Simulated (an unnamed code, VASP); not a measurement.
One calculation of Ga3Sb2As, two programs

The input INCAR:

```
PREC = Accurate
ENCUT = 600
EDIFF = 1E-6
ISMEAR = 0
SIGMA = 0.1
LREAL = False
LASPH = True
NELM = 60
ALGO = Normal
ISIF = 3
LWAVE = False
LCHARG = False
GGA = PE
IBRION = 2
NSW = 90
EDIFFG = -0.04
```

File KPOINTS:

```
Automatic mesh
0
Gamma
  6 6 2
```

POSCAR

```
Ga3Sb2As
1.0
    4.0383693400      0.0000000000      0.0000000000
   -2.0191846700      3.4973304400      0.0000000000
    0.0000000000      0.0000000000      9.8919442700
Ga Sb As
3 2 1
Direct
    0.0000000000      0.0000000000      0.0000000000
    0.6666666700      0.3333333300      0.3333333300
    0.3333333300      0.6666666700      0.6666666700
    0.6666666700      0.3333333300      0.0833333300
    0.3333333300      0.6666666700      0.4166666700
    0.0000000000      0.0000000000      0.7500000000
```

Input for the unnamed code:

```yaml
crystal:
  lattice:
    - [4.03836934, 0.0, 0.0]
    - [-2.01918467, 3.49733044, 0.0]
    - [0.0, 0.0, 9.89194427]
  atoms:
    - { symbol: Ga, position: [0.0, 0.0, 0.0] }
    - { symbol: Ga, position: [0.66666667, 0.33333333, 0.33333333] }
    - { symbol: Ga, position: [0.33333333, 0.66666667, 0.66666667] }
    - { symbol: Sb, position: [0.66666667, 0.33333333, 0.08333333] }
    - { symbol: Sb, position: [0.33333333, 0.66666667, 0.41666667] }
    - { symbol: As, position: [0.0, 0.0, 0.75] }
basis:
  ecutwfc: 420
kpoints:
  mp_grid: { grid: [6, 6, 2] }
hamiltonian:
  xc: pbe
scf:
  occupations: { method: gaussian, width: 0.1 }
  lower_state_search: "off"
output:
  forces: true
  stress: true
  eigenvalues: true
relax:
  adjacent_minimum: "off"
  f_tol: 0.04
  max_steps: 70
  cell: { stress_tol: 0.4 }
```

Alike in both runs: task relaxation of cell and atoms; functional PBE; k mesh 6 × 6 × 2; occupations gaussian, width 0.1 eV; no spin polarisation.

|  | VASP | unnamed code |
| --- | --- | --- |
| version | VASP 6.6.1 | unnamed code |
| potentials or method | VASP PAW PBE potentials, release 64 (Ga_d, Sb, As), cutoff 600 eV | scalar-relativistic, plane waves, PAW |
| valence electrons in the cell | 54 | 84 |

The unnamed code gave:

| Item | Value |
| --- | --- |
| gap on the k mesh at the Fermi level, each at its own relaxed structure (eV) | none |
| relaxed volume (Å³/atom) | 27.88 |
| relaxed length of the cell vector where the two differ most in proportion (Å) | 4.292 |

Question: Estimate VASP's values.

Answer: gap on the k mesh at the Fermi level, each at its own relaxed structure (eV): none; relaxed volume (Å³/atom): 28.04; relaxed length of the cell vector where the two differ most in proportion (Å): 4.303.

A gap of «none» marks a metal or a gap that the smearing closes. VASP's potentials hold 54 valence electrons a cell and the unnamed code's 84, so a difference there can come from the potentials and not from the codes.

Neither program's run includes spin-orbit coupling. Noted on VASP's run: the volume moved by over 15 %.

Cost of the runs:

- unnamed code: 128 s of wall time on 1 thread of an AMD EPYC (Zen 3), started by `dft run input.yaml --threads 1 --pin off --max-ram 2560MiB --backend cpu --events-out ev --progress --plain --runs-dir out`.

Each run was timed once on a shared host, so it is rough. The unnamed code's time covers its whole relaxation, of 5 steps. The unnamed code was a development build. These times show the scale of the cost.
